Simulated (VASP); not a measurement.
## MgSe: single point with r2SCAN

The system is MgSe.

```
CELL_PARAMETERS angstrom
3.42987 0.00000 0.00000
0.00000 3.42987 0.00000
0.00000 0.00000 3.42987
ATOMIC_POSITIONS crystal
Mg 0.00000 0.00000 0.00000
Se 0.50000 0.50000 0.50000
```

```yaml
Program: VASP 6.6.1
Task: single point
Functional: r2SCAN
Potentials_or_basis: VASP PAW PBE potentials, release 64 (Mg, Se)
Cutoff: 660 eV
k_mesh: 6 × 6 × 6
Occupations: fermi-dirac, width 0.02 eV
Spin: no spin polarisation
```

```json
{"Pressure": "-0.3 GPa", "Band gap on the k mesh": "zero (bands 4 and 5 overlap by 0.23 eV)"}
```

Levels at points of the mesh, in eV from the Fermi level:
| k point | band 1 | band 2 | band 3 | band 4 | band 5 | band 6 | band 7 | band 8 |
| --- | --- | --- | --- | --- | --- | --- | --- | --- |
| (0.00, 0.00, 0.00) | -14.73 | -1.44 | -1.44 | -1.44 | 0.52 | 4.51 | 4.51 | 12.05 |
| (0.50, 0.00, 0.00) | -13.70 | -6.78 | -0.58 | -0.58 | 3.61 | 6.22 | 7.10 | 7.10 |
| (0.50, 0.50, 0.00) | -12.82 | -5.20 | -5.20 | -0.56 | 0.23 | 7.66 | 8.36 | 8.36 |
| (0.50, 0.50, 0.50) | -12.01 | -3.91 | -3.91 | -3.91 | 1.52 | 1.52 | 1.52 | 4.41 |

Run time: 28 s on 1 thread of Intel(R) Xeon(R) 6975P-C (Granite Rapids) (shared host), peak memory 0.16 GiB.

Caveat: semilocal functionals underestimate gaps, so a narrow gap can read as zero; the PAW data sets were made with another functional, which shifts forces and pressure a little.
